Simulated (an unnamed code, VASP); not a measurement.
Two plane-wave programs on Rb

INCAR

```
SYSTEM = Rb
ALGO     = Normal         ! electronic algorithm
EDIFF    = 1E-6           ! SCF threshold, eV
ENCUT    = 500            ! plane-wave cutoff, eV
GGA      = PE             ! functional
GGA_COMPAT= .FALSE.      
ISIF     = 2              ! what is computed and relaxed
ISMEAR   = 0              ! smearing method
LASPH    = .TRUE.         ! aspherical terms in the spheres
LCHARG   = .FALSE.        ! write CHGCAR
LREAL    = .FALSE.        ! projectors in reciprocal space
LWAVE    = .FALSE.        ! write WAVECAR
NBANDS   = 16             ! bands
NELM     = 120            ! most SCF steps
PREC     = Accurate       ! precision mode
SIGMA    = 0.1            ! smearing width, eV
```

KPOINTS

```
k-points
0
G
  4 4 2
  0 0 0
```

The input POSCAR:

```
Rb
1.0
    4.2254630172     -0.0591119744      0.2352888393
   -0.0606159863      4.7402012490      0.0887502359
   -1.5976513908     -2.1565036180      7.8446566932
Rb
2
Direct
    0.3866258135      0.6146807839      0.7374982012
    0.6133741865      0.3853192161      0.2625017988
```

Input for the unnamed code:

```yaml
crystal:
  lattice:
    - [4.2254630172, -0.0591119744, 0.2352888393]
    - [-0.0606159863, 4.740201249, 0.0887502359]
    - [-1.5976513908, -2.156503618, 7.8446566932]
  atoms:
    - { symbol: Rb, position: [0.3866258135, 0.6146807839, 0.7374982012] }
    - { symbol: Rb, position: [0.6133741865, 0.3853192161, 0.2625017988] }
basis:
  ecutwfc: 420
kpoints:
  mp_grid: { grid: [4, 4, 2] }
hamiltonian:
  xc: pbe
scf:
  occupations: { method: gaussian, width: 0.1 }
output:
  forces: true
  stress: true
  eigenvalues: true
```

Alike in both runs: task single point; functional PBE; k mesh 4 × 4 × 2; occupations gaussian, width 0.1 eV; no spin polarisation.

|  | VASP | unnamed code |
| --- | --- | --- |
| version | VASP 6.6.1 | unnamed code |
| potentials or method | VASP PAW PBE potentials, release 64 (Rb_sv) | scalar-relativistic, plane waves, PAW |
| plane-wave cutoff (eV) | 500 | 420 |
| valence electrons in the cell | 18 | 18 |

VASP gave:

- gap on the k mesh at the Fermi level (eV): none
- pressure (GPa): 0.7
- traceless stress, the component that is largest in VASP (GPa): -0.62
- rms of the force components (eV/Å): 0.125

Q: What did the unnamed code give for the same quantities?

A: gap on the k mesh at the Fermi level (eV): none; pressure (GPa): 0.7; traceless stress, the component that is largest in VASP (GPa): -0.62; rms of the force components (eV/Å): 0.124.

Atom by atom the forces differ by 0.001 eV/Å (rms over components). A gap of «none» marks a metal or a gap that the smearing closes. The functional is the same, so the differences come from potentials, cutoffs and numerics.

The k mesh is coarse, so the values compare programs but aren't converged.

Cost of the runs:

- unnamed code: 4.3 s of wall time on 1 thread (processor not recorded), started by `dft run input.yaml --threads 1 --pin off --max-ram 1331MiB --backend cpu --events-out ev --progress --plain --runs-dir out`.

Each run was timed once on a host shared with other jobs, which can slow it. A run may also have computed things that aren't shown. The unnamed code was a development build.
